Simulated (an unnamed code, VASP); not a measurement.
Hf2SiOF2 in VASP and in the unnamed code

```
Hf Si O F
1.0
     3.82521    0.00000    0.00000
     0.00000    3.82521    0.00000
     0.00000    0.00000    6.38419
Hf Si O F
2 1 1 2
Direct
  0.50000 0.00000 0.31821
  0.00000 0.50000 0.68179
  0.50000 0.50000 0.00000
  0.00000 0.00000 0.00000
  0.50000 0.00000 0.82913
  0.00000 0.50000 0.17087
```

Change from the starting cell: species swapped into the Nd2FeSi2Ru type (P-4m2, No. 115).

Alike in both runs: task relaxation of cell and atoms; functional PBE; k mesh 4 × 4 × 4; occupations gaussian, width 0.1 eV; no spin polarisation.

```csv
,VASP,unnamed code
version,VASP 6.6.1,unnamed code
potentials or method,"VASP PAW PBE potentials, release 64 (Hf_pv, Si, O, F), cutoff 600 eV","scalar-relativistic, plane waves, PAW"
valence electrons in the cell,44,76
```

|  | VASP | unnamed code | unnamed code less VASP |
| --- | --- | --- | --- |
| gap on the k mesh at the Fermi level, each at its own relaxed structure (eV) | none | none | - |
| relaxed volume (Å³/atom) | 19.16 | 13.32 | -5.840 |
| relaxed length of the cell vector where the two differ most in proportion (Å) | 5.307 | 7.849 | +2.5417 |

A gap of «none» marks a metal or a gap that the smearing closes. One of these differences is far larger than is usual between the two programs; its cause wasn't traced. VASP's potentials hold 44 valence electrons a cell and the unnamed code's 76, so a difference there can come from the potentials and not from the codes.

The k mesh is coarse, so the values compare programs but aren't converged. Spin-orbit coupling is off throughout. Noted on VASP's run: the volume moved by over 15 %.

How long it took:

|  | VASP | unnamed code |
| --- | --- | --- |
| wall time | not given | 297 s |
| run on | 1 core | 1 thread |
| processor | Intel Xeon 8259CL | Intel Xeon at 2.5 GHz (Skylake/Cascade Lake) |
| launch command | `mpirun -np 1 vasp_std > vasp.out` | `dft run input.yaml --threads 1 --pin off --max-ram 2560MiB --backend cpu --events-out ev --progress --plain --runs-dir out` |

Each run was timed once on a host shared with other jobs, which can slow it. The unnamed code's time covers its whole relaxation, of 19 steps. The unnamed code was a development build. These times show the scale of the cost.
